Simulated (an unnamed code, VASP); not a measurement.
## Zn3GeO: VASP beside the unnamed code

```
Zn Ge O
1.0
     4.15153    0.00000    0.00000
     0.00000    4.15153    0.00000
     0.00000    0.00000    4.15153
Zn Ge O
3 1 1
Direct
  0.50000 0.50000 0.00000
  0.00000 0.50000 0.50000
  0.50000 0.00000 0.50000
  0.00000 0.00000 0.00000
  0.50000 0.50000 0.50000
```

Alike in both runs: task relaxation of cell and atoms; functional PBEsol; k mesh 8 × 8 × 8; occupations fermi-dirac, width 0.15 eV; no spin polarisation.

|  | VASP | unnamed code |
| --- | --- | --- |
| version | VASP 6.6.1 | unnamed code |
| potentials or method | VASP PAW PBE potentials, release 64 (Zn, Ge_d, O) | scalar-relativistic, plane waves, PAW |
| plane-wave cutoff (eV) | 600 | 420 |
| valence electrons in the cell | 56 | 56 |

The unnamed code gave:

```
gap on the k mesh at the Fermi level, each at its own relaxed structure (eV)  : none
relaxed volume (Å³/atom)                                                      : 14.36
relaxed length of the cell vector where the two differ most in proportion (Å) : 4.156
```

Problem. Which values does VASP return?

Solution. gap on the k mesh at the Fermi level, each at its own relaxed structure (eV): none; relaxed volume (Å³/atom): 14.42; relaxed length of the cell vector where the two differ most in proportion (Å): 4.162.

VASP's potentials were made for PBE, not for PBEsol. A gap of «none» marks a metal or a gap that the smearing closes.
